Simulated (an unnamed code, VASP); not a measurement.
**One calculation of As, two programs**

INCAR

```
PREC = Accurate
ENCUT = 510
EDIFF = 1E-7
ISMEAR = -1
SIGMA = 0.05
LREAL = False
LASPH = True
NELM = 120
ALGO = Normal
ISIF = 3
LWAVE = False
LCHARG = False
GGA = RP
IBRION = 2
NSW = 60
EDIFFG = -0.01
GGA_COMPAT = False
NELMIN = 4
```

The input KPOINTS:

```
Automatic mesh
0
Gamma
  9 9 9
```

The input POSCAR:

```
As
1.0
    1.8807968987      1.0858785957      3.5140619945
   -1.8807968987      1.0858785957      3.5140619945
    0.0000000000     -2.1717571915      3.5140619945
As
2
Direct
    0.2260000000      0.2260000000      0.2260000000
    0.7740000000      0.7740000000      0.7740000000
```

input.yaml

```yaml
crystal:
  lattice:
    - [1.8807968987, 1.0858785957, 3.5140619945]
    - [-1.8807968987, 1.0858785957, 3.5140619945]
    - [0.0, -2.1717571915, 3.5140619945]
  atoms:
    - { symbol: As, position: [0.226, 0.226, 0.226] }
    - { symbol: As, position: [0.774, 0.774, 0.774] }
hamiltonian:
  xc: rpbe
  pseudopotentials: { kind: paw }
kpoints:
  mp_grid: { grid: [9, 9, 9] }
scf:
  occupations: { method: fermi_dirac, width: 0.05 }
output:
  forces: true
  stress: true
  eigenvalues: true
  write_density: true
  write_potential: true
  elf: true
  volumetric_format: npy
relax:
  f_tol: 0.01
  max_steps: 40
  cell: { stress_tol: 0.05 }
```

Alike in both runs: task relaxation of cell and atoms; functional RPBE; k mesh 9 × 9 × 9; occupations fermi-dirac, width 0.05 eV; no spin polarisation.

|  | VASP | unnamed code |
| --- | --- | --- |
| version | VASP 6.6.1 | unnamed code |
| potentials or method | VASP PAW PBE potentials, release 64 (As_d) | unnamed-code PAW |
| plane-wave cutoff (eV) | 510 | 420 |
| valence electrons in the cell | 30 | 30 |

|  | VASP | unnamed code | unnamed code less VASP |
| --- | --- | --- | --- |
| gap on the k mesh at the Fermi level, each at its own relaxed structure (eV) | 0.53 | 1.66 | +1.127 |
| relaxed volume (Å³/atom) | 29.89 | 39.81 | +9.923 |
| relaxed length of the cell vector where the two differ most in proportion (Å) | 5.554 | 7.227 | +1.6722 |

VASP's potentials were made for PBE, not for RPBE. One of these differences is far larger than is usual between the two programs; its cause wasn't traced.

Noted on VASP's run: the volume moved by over 15 %. Noted on the unnamed code's run: the volume moved by over 15 %; odd divisions of the mesh miss points on the zone boundary, where band edges often lie, so the gap on the mesh can be too wide; the plane-wave basis is chosen anew once the cell has moved, so the energies of steps on either side of that aren't comparable.

How long it took:

- unnamed code: 89 s of wall time on 2 threads of an Arm Neoverse V2, started by `dft run input.yaml --threads 2 --pin off --max-ram 5632MiB --backend cpu --events-out ev --progress --plain --runs-dir out`.

Each run was timed once on a shared host, so it is rough. The unnamed code's time covers its whole relaxation, of 39 steps. The unnamed code was a development build.
